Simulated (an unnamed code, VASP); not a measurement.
SiC: VASP beside the unnamed code

INCAR

```
PREC = Accurate
ENCUT = 520
EDIFF = 1E-6
ISMEAR = -1
SIGMA = 0.02
LREAL = F
LASPH = T
NELM = 100
ALGO = Normal
ISIF = 2
LWAVE = F
LCHARG = T
GGA = PE
LELF = T
LVHAR = T
NBANDS = 26
```

File KPOINTS:

```
regular mesh
0
Gamma
  8 5 5
```

File POSCAR:

```
SiC
1.0
   -1.5459590695      2.6776796548      0.0000000000
    0.0000000000      0.0000000000      5.0742764844
    4.6378772085      2.6776796548      0.0000000000
Si C
4 4
Direct
    0.5000000000      0.0000818710      0.1666666670
    0.0000000000      0.0000818710      0.6666666670
    0.0000000000      0.5000818710      0.3333333330
    0.5000000000      0.5000818710      0.8333333330
    0.5000000000      0.3759181290      0.1666666670
    0.0000000000      0.3759181290      0.6666666670
    0.0000000000      0.8759181290      0.3333333330
    0.5000000000      0.8759181290      0.8333333330
```

Input for the unnamed code:

```yaml
crystal:
  lattice:
    - [-1.5459590695, 2.6776796548, 0.0]
    - [0.0, 0.0, 5.0742764844]
    - [4.6378772085, 2.6776796548, 0.0]
  atoms:
    - { symbol: Si, position: [0.5, 8.1871e-05, 0.166666667] }
    - { symbol: Si, position: [0.0, 8.1871e-05, 0.666666667] }
    - { symbol: Si, position: [0.0, 0.500081871, 0.333333333] }
    - { symbol: Si, position: [0.5, 0.500081871, 0.833333333] }
    - { symbol: C, position: [0.5, 0.375918129, 0.166666667] }
    - { symbol: C, position: [0.0, 0.375918129, 0.666666667] }
    - { symbol: C, position: [0.0, 0.875918129, 0.333333333] }
    - { symbol: C, position: [0.5, 0.875918129, 0.833333333] }
kpoints:
  mp_grid: { grid: [8, 5, 5] }
scf:
  occupations: { method: fermi_dirac, width: 0.02 }
hamiltonian:
  xc: pbe
  pseudopotentials: { kind: all_electron, lapw: { basis_error: 0.001 } }
output:
  forces: true
  stress: true
  eigenvalues: true
```

Alike in both runs: task single point; functional PBE; k mesh 8 × 5 × 5; occupations fermi-dirac, width 0.02 eV; no spin polarisation.

|  | VASP | unnamed code |
| --- | --- | --- |
| version | VASP 6.6.1 | unnamed code |
| potentials or method | VASP PAW PBE potentials, release 64 (Si, C), cutoff 520 eV | all-electron LAPW, scalar-relativistic |

|  | VASP | unnamed code | unnamed code less VASP |
| --- | --- | --- | --- |
| gap on the k mesh at the Fermi level (eV) | 2.36 | 2.37 | +0.002 |
| pressure (GPa) | 0.0 | 0.0 | +0.07 |

The unnamed code ran all-electron here, and VASP with PAW potentials.

How long it took:

- unnamed code: 56 s of wall time on 1 thread of an Intel Xeon 6975P-C (Granite Rapids), started by `dft run input.yaml --threads 1 --pin off --max-ram 3584MiB --backend cpu --events-out ev --progress --plain --runs-dir out`.

Each run was timed once on a shared host, so it is rough. A run may also have computed things that aren't shown. The unnamed code was a development build.
